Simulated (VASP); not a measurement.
# Sb (P4/mmm) in VASP: a series of runs, part 2 of 2

VASP 6.6.1. Earlier steps stand in the parts before.

## (3) Single point, PBEsol (equal xx and yy strain of +2 %)

Contents of INCAR:

```
SYSTEM = Sb
ALGO = Normal ; EDIFF = 1E-6
ENCUT = 500 ; GGA = PS
GGA_COMPAT = .False. ; ISIF = 2
ISMEAR = -1 ; LASPH = .True.
LCHARG = .False. ; LREAL = .False.
LWAVE = .False. ; NBANDS = 8
NELM = 120 ; PREC = Accurate
SIGMA = 0.08
```

Contents of KPOINTS:

```
k-points
0
Gamma
  12 12 12
  0 0 0
```

Contents of POSCAR:

```
Sb
1.0
    3.2232000000      0.0000000000      0.0000000000
    0.0000000000      3.2232000000      0.0000000000
    0.0000000000      0.0000000000      3.1600000000
Sb
1
Direct
    0.0000000000      0.0000000000      0.0000000000
```

Potentials or basis: VASP PAW PBE potentials, release 64 (Sb).

Started as:

```bash
> cat potpaw_PBE.64/Sb/POTCAR > POTCAR
> mpirun -np 1 vasp_std > vasp.out
```

OUTCAR:

```text
SYSTEM = Sb
   EDIFF = 1E-6
   ENCUT = 500
   GGA = PS
   ISIF = 2
   ISMEAR = -1
   LASPH = .True.
   LREAL = .False.
   NELM = 120
   PREC = Accurate

 ion  position               nearest neighbor table
   1  0.000  0.000  0.000-

  LATTYP: Found a simple tetragonal cell.
 ALAT       =     3.2232000000
 C/A-ratio  =     0.9803921569

  Lattice vectors:

 A1 = (   3.2232000000,   0.0000000000,   0.0000000000)
 A2 = (   0.0000000000,   3.2232000000,   0.0000000000)
 A3 = (   0.0000000000,   0.0000000000,   3.1600000000)

Analysis of symmetry for initial positions (statically):
=====================================================================
 Subroutine PRICEL returns:
 Original cell was already a primitive cell.

 Routine SETGRP: Setting up the symmetry group for a
 simple tetragonal supercell.

 Subroutine GETGRP returns: Found 16 space group operations
 (whereof 16 operations were pure point group operations)
 out of a pool of 16 trial point group operations.

The static configuration has the point symmetry D_4h.

Analysis of symmetry for dynamics (positions and initial velocities):
=====================================================================
 Subroutine PRICEL returns:
 Original cell was already a primitive cell.

 Routine SETGRP: Setting up the symmetry group for a
 simple tetragonal supercell.

 Subroutine GETGRP returns: Found 16 space group operations
 (whereof 16 operations were pure point group operations)
 out of a pool of 16 trial point group operations.

The dynamic configuration has the point symmetry D_4h.

 Subroutine INISYM returns: Found 16 space group operations
 (whereof 16 operations are pure point group operations),
 and found     1 'primitive' translations

----------------------------------------------------------------------------------------

                                     Primitive cell

  volume of cell :      32.8293

  direct lattice vectors                    reciprocal lattice vectors
     3.223200000  0.000000000  0.000000000     0.310250683  0.000000000  0.000000000
     0.000000000  3.223200000  0.000000000     0.000000000  0.310250683  0.000000000
     0.000000000  0.000000000  3.160000000     0.000000000  0.000000000  0.316455696

  length of vectors
     3.223200000  3.223200000  3.160000000     0.310250683  0.310250683  0.316455696

  position of ions in fractional coordinates (direct lattice)
     0.000000000  0.000000000  0.000000000

  ion indices of the primitive-cell ions
   primitive index   ion index
                 1           1

----------------------------------------------------------------------------------------

 KPOINTS: k-points

Automatic generation of k-mesh.
 Grid dimensions read from file:
 generate k-points for:   12   12   12

 Generating k-lattice:

  Cartesian coordinates                     Fractional coordinates (reciprocal lattice)
     0.025854224  0.000000000  0.000000000     0.083333333  0.000000000  0.000000000
     0.000000000  0.025854224  0.000000000     0.000000000  0.083333333  0.000000000
     0.000000000  0.000000000  0.026371308     0.000000000  0.000000000  0.083333333

  Length of vectors
     0.025854224  0.025854224  0.026371308

  Shift w.r.t. Gamma in fractional coordinates (k-lattice)
     0.000000000  0.000000000  0.000000000

 Subroutine IBZKPT returns following result:
 ===========================================

 Found    196 irreducible k-points:

 Following reciprocal coordinates:
            Coordinates               Weight
  0.000000  0.000000  0.000000      1.000000
  0.083333  0.000000  0.000000      4.000000
  0.166667  0.000000  0.000000      4.000000
  0.250000  0.000000  0.000000      4.000000
  0.333333  0.000000  0.000000      4.000000
  0.416667  0.000000  0.000000      4.000000
[... 16 lines left out ...]
  0.333333  0.333333  0.000000      4.000000
  0.416667  0.333333  0.000000      8.000000
 [... further k-points ...]
   k-points           NKPTS =    196   k-points in BZ     NKDIM =    196   number of bands    NBANDS=      8
   number of dos      NEDOS =    301   number of ions     NIONS =      1
   total plane-waves  NPLWV =  13824
   dimension x,y,z NGX =    24 NGY =   24 NGZ =   24
   dimension x,y,z NGXF=    48 NGYF=   48 NGZF=   48
   ions per type =               1
   NGX,Y,Z   is equivalent  to a cutoff of  12.38, 12.38, 12.63 a.u.
   NGXF,Y,Z  is equivalent  to a cutoff of  24.76, 24.76, 25.25 a.u.
 SYSTEM =  Sb
   PREC   = accura    normal or accurate (medium, high low for compatibility)
   ISTART =      0    job   : 0-new  1-cont  2-samecut
   ICHARG =      2    charge: 1-file 2-atom 10-const
   ISPIN  =      1    spin polarized calculation?
   LNONCOLLINEAR =      F non collinear calculations
   LSORBIT =      F    spin-orbit coupling
   LASPH  =      T    aspherical Exc in radial PAW
   ENCUT  =  500.0 eV  36.75 Ry    6.06 a.u.   5.88  5.88  5.76*2*pi/ulx,y,z
   NELM   =    120;   NELMIN=  2; NELMDL= -5     # of ELM steps
   EDIFF  = 0.1E-05   stopping-criterion for ELM
   LREAL  =      F    real-space projection
   EDIFFG = 0.1E-04   stopping-criterion for IOM
   NSW    =      0    number of steps for IOM
   IBRION =     -1    ionic relax: 0-MD 1-quasi-New 2-CG
   NFREE  =      0    steps in history (QN), initial steepest desc. (CG)
   ISIF   =      2    stress and relaxation
   ISYM   =      2    0-nonsym 1-usesym 2-fastsym
   POTIM  = 0.5000    time-step for ionic-motion
   TEBEG  =    0.0;   TEEND  =   0.0 temperature during run
   PSTRESS=    0.0 pullay stress
   NELECT =       5.0000    total number of electrons
   NUPDOWN=      -1.0000    fix difference up-down
   EMIN   =  10.00;   EMAX   =-10.00  energy-range for DOS
   EFERMI =   0.00;   METHOD = LEGACY
   ISMEAR =    -1;   SIGMA  =   0.08  broadening in eV -4-tet -1-fermi 0-gaus
   EFERMI_NEDOS =   21; number of points for ismear=-14 and -15
   IALGO  =     38    algorithm
   IMIX   =      4    mixing-type and parameters
     AMIX     =   0.40;   BMIX     =  1.00
     AMIX_MAG =   1.60;   BMIX_MAG =  1.00
  volume/ion in A,a.u.               =      32.83       221.54
  Fermi-wavevector in a.u.,A,eV,Ry     =   0.874267  1.652126 10.399525  0.764344
  Thomas-Fermi vector in A             =   1.993775
   LORBIT       =      0    0 simple, 1 ext, 2 COOP (PROOUT), +10 PAW based schemes
   GGA     = PS    functional components
   LHFCALC =     F    Hartree Fock is set to
   AEXX    =    0.0000 exact exchange contribution
   IVDW    =     0    specifies the selected vdW correction
   LEPSILON=     F    determine dielectric tensor
   LRPA    =     F    only Hartree local field effects (RPA)
 non-spin polarized calculation
  energy-cutoff  :      500.00
  volume of cell :       32.83
 maximum number of plane-waves:       856
 NGX is ok and might be reduce to    24

 number of electron       5.0000000 magnetization

 Free energy of the ion-electron system (eV)
  ---------------------------------------------------
  ext. energy  EPLUGINS =         0.00000000
  ---------------------------------------------------
  free energy    TOTEN  =        -4.43941766 eV

  energy without entropy =       -4.42352125  energy(sigma->0) =       -4.43146946

 E-fermi :   5.8828     XC(G=0):  -9.3556

 val. band max:        5.8822309355   @ k =   0.2500   0.2500   0.3333
 cond. band min:       5.8839319427   @ k =   0.4167   0.0000   0.2500
 fundamental gap:      0.0017010072
 Fermi energy:         5.8827898846

 k-point     1 :       0.0000    0.0000    0.0000
  band No.  band energies     occupation
      1      -5.8701      2.00000
      2       8.6858      0.00000
      3       8.6858      0.00000
      4       9.1963      0.00000
      5      12.5773      0.00000
      6      12.7158      0.00000
      7      13.5018      0.00000
      8      22.8340      0.00000
[... 243 lines left out ...]
 k-point    24 :       0.4167    0.3333    0.0000
  band No.  band energies     occupation
      1      -2.7786      2.00000
      2       2.5242      2.00000
      3       4.1181      2.00000
      4       9.9855      0.00000
      5      11.8296      0.00000
      6      16.4549      0.00000
      7      18.6590      0.00000
      8      18.8445      0.00000

 [... further k-points ...]

------------------------ aborting loop because EDIFF is reached ----------------------------------------

  FORCE on cell =-STRESS in cart. coord.  units (eV):
  Direction    XX          YY          ZZ          XY          YZ          ZX
  --------------------------------------------------------------------------------------
  -------------------------------------------------------------------------------------
  Total       -1.3198357     -1.3198357     -1.0473890      0.0000000     -0.0000000     -0.0000000
  in kB      -64.4123075    -64.4123075    -51.1160149      0.0000000     -0.0000000     -0.0000000
  external PRESSURE =     -59.9802099 kB  Pullay stress =       0.0000000 kB

 VOLUME and BASIS-vectors are now :
 -----------------------------------------------------------------------------
  energy-cutoff  :      500.00
  volume of cell :       32.83
      direct lattice vectors                 reciprocal lattice vectors
     3.223200000  0.000000000  0.000000000     0.310250683  0.000000000  0.000000000
     0.000000000  3.223200000  0.000000000     0.000000000  0.310250683  0.000000000
     0.000000000  0.000000000  3.160000000     0.000000000  0.000000000  0.316455696

 POSITION                                       TOTAL-FORCE (eV/Angst)
 -----------------------------------------------------------------------------------
      0.00000      0.00000      0.00000         0.000000      0.000000      0.000000
 -----------------------------------------------------------------------------------
    total drift:                                0.000000      0.000000      0.000000

  FREE ENERGIE OF THE ION-ELECTRON SYSTEM (eV)
  ---------------------------------------------------
  free  energy   TOTEN  =        -4.4394176647 eV

  energy  without entropy=       -4.4235212487  energy(sigma->0) =       -4.43146946
```

stdout:

```text
POSCAR found type information on POSCAR Sb
 POSCAR found :  1 types and       1 ions
 scaLAPACK will be used
 -----------------------------------------------------------------------------
|                                                                             |
|                                                                             |
|     You enforced a specific xc type in the INCAR file but a different       |
|     I HOPE YOU KNOW WHAT YOU ARE DOING!                                     |
|                                                                             |
 -----------------------------------------------------------------------------

 LDA part: xc-table for (Slater+PW92), standard interpolation
 POSCAR, INCAR and KPOINTS ok, starting setup
 FFT: planning ... GRIDC
 FFT: planning ... GRID_SOFT
 FFT: planning ... GRID
 WAVECAR not read
 entering main loop
```

Run time: 10 s. Hardware: 1 thread of Intel Xeon 8481C, shared host; peak memory 0.17 GiB.

What came out:

```
Free energy            : -4.4394 eV
Pressure               : -6.0 GPa
Band gap on the k mesh : zero (an odd number of electrons rules out a gap without spin polarisation)
```

Caveat: the cell differs from its parent crystal (equal xx and yy strain of +2 %); the cell stands under tension; the PAW data sets were made with another functional, which shifts forces and pressure a little; spin-orbit coupling is left out, which moves the levels of the heavy elements; an odd number of electrons without spin polarisation forces a metal; a magnetic or distorted state may lie lower.

## (4) Single point, PBEsol (equal xx and yy strain of -2 %)

Contents of INCAR:

```
SYSTEM = Sb
PREC = Accurate
ENCUT = 500
EDIFF = 1E-6
ISMEAR = -1
SIGMA = 0.08
LREAL = .False.
LASPH = .True.
NELM = 120
ALGO = Normal
ISIF = 2
LWAVE = .False.
LCHARG = .False.
GGA = PS
NBANDS = 8
GGA_COMPAT = .False.
```

Contents of KPOINTS:

```
regular mesh
0
Gamma
  12 12 12
  0 0 0
```

Contents of POSCAR:

```
Sb
1.0
    3.0968000000      0.0000000000      0.0000000000
    0.0000000000      3.0968000000      0.0000000000
    0.0000000000      0.0000000000      3.1600000000
Sb
1
Direct
    0.0000000000      0.0000000000      0.0000000000
```

Started as:

```bash
> cat potpaw_PBE.64/Sb/POTCAR > POTCAR
> mpirun -np 1 vasp_std > vasp.out
```

Wall time 15 s (1 thread of Intel Xeon 8481C, shared host); peak memory 0.17 GiB.

It converged, with:

| Quantity | Value |
| --- | --- |
| Free energy | -4.5113 eV |
| Pressure | -2.8 GPa |
| Band gap on the k mesh | zero (an odd number of electrons rules out a gap without spin polarisation) |

Stress tensor (GPa, compression positive):
```
-2.46  0.00  0.00
 0.00 -2.46  0.00
 0.00  0.00 -3.57
```

Levels at points of the mesh, in eV from the Fermi level:
| k point | band 1 | band 2 | band 3 | band 4 | band 5 | band 6 | band 7 | band 8 |
| --- | --- | --- | --- | --- | --- | --- | --- | --- |
| (0.00, 0.00, 0.00) | -12.35 | 2.79 | 3.34 | 3.34 | 6.68 | 7.00 | 8.04 | 17.49 |
| (0.50, 0.00, 0.00) | -9.90 | -5.58 | 4.81 | 5.38 | 8.93 | 10.27 | 11.01 | 11.36 |
| (0.50, 0.50, 0.00) | -7.29 | -3.50 | -3.50 | 2.14 | 6.85 | 12.59 | 12.92 | 12.92 |
| (0.00, 0.00, 0.50) | -10.15 | -5.52 | 5.16 | 5.16 | 8.95 | 10.61 | 11.37 | 11.52 |
| (0.50, 0.00, 0.50) | -7.57 | -3.69 | -3.41 | 2.10 | 7.22 | 12.76 | 13.12 | 13.28 |
| (0.50, 0.50, 0.50) | -4.70 | -1.74 | -1.74 | -1.44 | 4.66 | 4.83 | 4.83 | 6.80 |

Caveat: the cell differs from its parent crystal (equal xx and yy strain of -2 %); the PAW data sets were made with another functional, which shifts forces and pressure a little; spin-orbit coupling is left out, which moves the levels of the heavy elements; an odd number of electrons without spin polarisation forces a metal; a magnetic or distorted state may lie lower.

## (5) Single point, PBEsol (equal xx and yy strain of +1 %)

Contents of INCAR:

```
PREC     = Accurate       # precision mode
ENCUT    = 500            # plane-wave cutoff, eV
EDIFF    = 1E-6           # SCF threshold, eV
ISMEAR   = -1             # smearing method
SIGMA    = 0.08           # smearing width, eV
LREAL    = F              # projectors in reciprocal space
LASPH    = T              # aspherical terms in the spheres
NELM     = 120            # most SCF steps
ALGO     = Normal         # electronic algorithm
ISIF     = 2              # what is computed and relaxed
LWAVE    = F              # write WAVECAR
LCHARG   = T              # write CHGCAR
GGA      = PS             # functional
LELF     = T              # ELF
LVHAR    = T            
NBANDS   = 8              # bands
GGA_COMPAT= F
```

Contents of KPOINTS:

```
regular mesh
0
Gamma
  12 12 12
```

Contents of POSCAR:

```
Sb
1.0
    3.1916000000      0.0000000000      0.0000000000
    0.0000000000      3.1916000000      0.0000000000
    0.0000000000      0.0000000000      3.1600000000
Sb
1
Direct
    0.0000000000      0.0000000000      0.0000000000
```

Started as:

```bash
> cat potpaw_PBE.64/Sb/POTCAR > POTCAR
> mpirun -np 1 vasp_std > vasp.out
```

Wall time 19 s (1 thread of Intel Xeon 8481C, shared host); peak memory 0.17 GiB.

Results (log left out):

```yaml
Free_energy: -4.4634 eV
Pressure: -5.3 GPa
Band_gap_on_the_k_mesh: zero (an odd number of electrons rules out a gap without spin polarisation)
```

Stress tensor (GPa, compression positive):
```
-5.55  0.00  0.00
 0.00 -5.55  0.00
 0.00  0.00 -4.92
```

Levels at points of the mesh, in eV from the Fermi level:
| k point | band 1 | band 2 | band 3 | band 4 | band 5 | band 6 |
| --- | --- | --- | --- | --- | --- | --- |
| (0.00, 0.00, 0.00) | -11.90 | 2.93 | 2.93 | 3.19 | 6.76 | 6.86 |
| (0.50, 0.00, 0.00) | -9.78 | -5.14 | 4.66 | 4.93 | 8.79 | 10.28 |
| (0.50, 0.50, 0.00) | -7.57 | -3.28 | -3.28 | 2.32 | 6.66 | 12.29 |
| (0.00, 0.00, 0.50) | -9.66 | -5.16 | 4.76 | 4.76 | 8.80 | 10.16 |
| (0.50, 0.00, 0.50) | -7.44 | -3.32 | -3.19 | 2.34 | 6.49 | 12.21 |
| (0.50, 0.50, 0.50) | -5.02 | -1.61 | -1.47 | -1.47 | 4.83 | 4.83 |

Caveat: the cell differs from its parent crystal (equal xx and yy strain of +1 %); the cell stands under tension; the PAW data sets were made with another functional, which shifts forces and pressure a little; spin-orbit coupling is left out, which moves the levels of the heavy elements; an odd number of electrons without spin polarisation forces a metal; a magnetic or distorted state may lie lower.

## (6) Overview

```tsv
cell	gap on the mesh (eV)	pressure (GPa)
a = 3.160, b = 3.160, c = 3.223 Å, 1 atom	none	-5.3
a = 3.223, b = 3.223, c = 3.160 Å, 1 atom	none	-6.0
a = 3.097, b = 3.097, c = 3.160 Å, 1 atom	none	-2.8
a = 3.192, b = 3.192, c = 3.160 Å, 1 atom	none	-5.3
```

Alike in all rows: task single point; level PBEsol; potentials or basis VASP PAW PBE potentials, release 64 (Sb); no spin polarisation; k mesh 12 × 12 × 12; cutoff (eV) 500; smearing fermi-dirac 0.08 eV.

Caveats: the PAW data sets were made with another functional, which shifts forces and pressure a little; spin-orbit coupling is left out, which moves the levels of the heavy elements; an odd number of electrons without spin polarisation forces a metal; a magnetic or distorted state may lie lower; the cell stands under tension (at least some runs).

Total energies depend on the potentials used, so only differences within one code and one set of settings carry meaning.

The gap in the log of VASP goes by the Fermi energy; the results here count the filled bands.